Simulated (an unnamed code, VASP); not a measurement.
**TaN in VASP and in the unnamed code**

Contents of INCAR:

```
  ALGO = Normal
  EDIFF = 1E-7
  ENCUT = 520
  GGA = PS
  ISIF = 2
  ISMEAR = 0
  LASPH = T
  LCHARG = F
  LREAL = F
  LWAVE = F
  NBANDS = 15
  NELM = 60
  PREC = Accurate
  SIGMA = 0.15
```

KPOINTS

```
k-points
0
Gamma
  18 18 18
```

File POSCAR:

```
TaN
1.0
   -0.3281165460      2.1874436400      2.2458483852
    1.8593270940      0.0000000000      1.9177318392
    2.1874436400      2.1874436400     -0.3281165460
Ta N
1 1
Direct
    0.5000000000      0.5000000000      0.5000000000
    0.0000000000      0.0000000000      0.0000000000
```

Input for the unnamed code:

```yaml
crystal:
  lattice:
    - [-0.328116546, 2.18744364, 2.2458483852]
    - [1.859327094, 0.0, 1.9177318392]
    - [2.18744364, 2.18744364, -0.328116546]
  atoms:
    - { symbol: Ta, position: [0.5, 0.5, 0.5] }
    - { symbol: "N", position: [0.0, 0.0, 0.0] }
basis:
  ecutwfc: 520.0
kpoints:
  mp_grid: { grid: [18, 18, 18] }
hamiltonian:
  xc: pbesol
  pseudopotentials: { kind: paw, paw: { folder: soft_1 } }
scf:
  occupations: { method: gaussian, width: 0.15 }
output:
  forces: true
  stress: true
  eigenvalues: true
```

Change from the starting cell: engineering shear strain xz -0.3000, normal strain along z +0.0267.

Alike in both runs: task single point; functional PBEsol; k mesh 18 × 18 × 18; occupations gaussian, width 0.15 eV; no spin polarisation.

|  | VASP | unnamed code |
| --- | --- | --- |
| version | VASP 6.6.1 | unnamed code |
| potentials or method | VASP PAW PBE potentials, release 64 (Ta_pv, N) | scalar-relativistic, plane waves, PAW |
| plane-wave cutoff (eV) | 520 | 520 |
| valence electrons in the cell | 16 | 18 |

VASP gave:

* gap on the k mesh at the Fermi level (eV): none
* pressure (GPa): 1.6
* traceless stress, the component that is largest in VASP (GPa): 27.03

Q: What did the unnamed code give for the same quantities?

A: gap on the k mesh at the Fermi level (eV): none; pressure (GPa): 0.4; traceless stress, the component that is largest in VASP (GPa): 27.16.

VASP's potentials were made for PBE, not for PBEsol, and the unnamed code warns of the same on its side. A gap of «none» marks a metal or a gap that the smearing closes. With one functional, cell and mesh, what is left measures potentials, basis and numerics. VASP's potentials hold 16 valence electrons a cell and the unnamed code's 18, so a difference there can come from the potentials and not from the codes.

Neither program's run includes spin-orbit coupling.

Run times:

|  | VASP | unnamed code |
| --- | --- | --- |
| wall time | not given | 9.4 s |
| run on | 1 core | 1 thread |
| processor | Intel Xeon Platinum 8488C (Sapphire Rapids) | AMD EPYC 9R45 (Zen 5) |
| launch command | `mpirun -np 1 vasp_std > vasp.out` | `dft run input.yaml --threads 1 --pin off --max-ram 2048MiB --backend cpu --events-out ev --progress --plain --runs-dir out` |

Each run was timed once on a shared host, so it is rough. A time includes anything else that the run computed. The unnamed code was a development build.
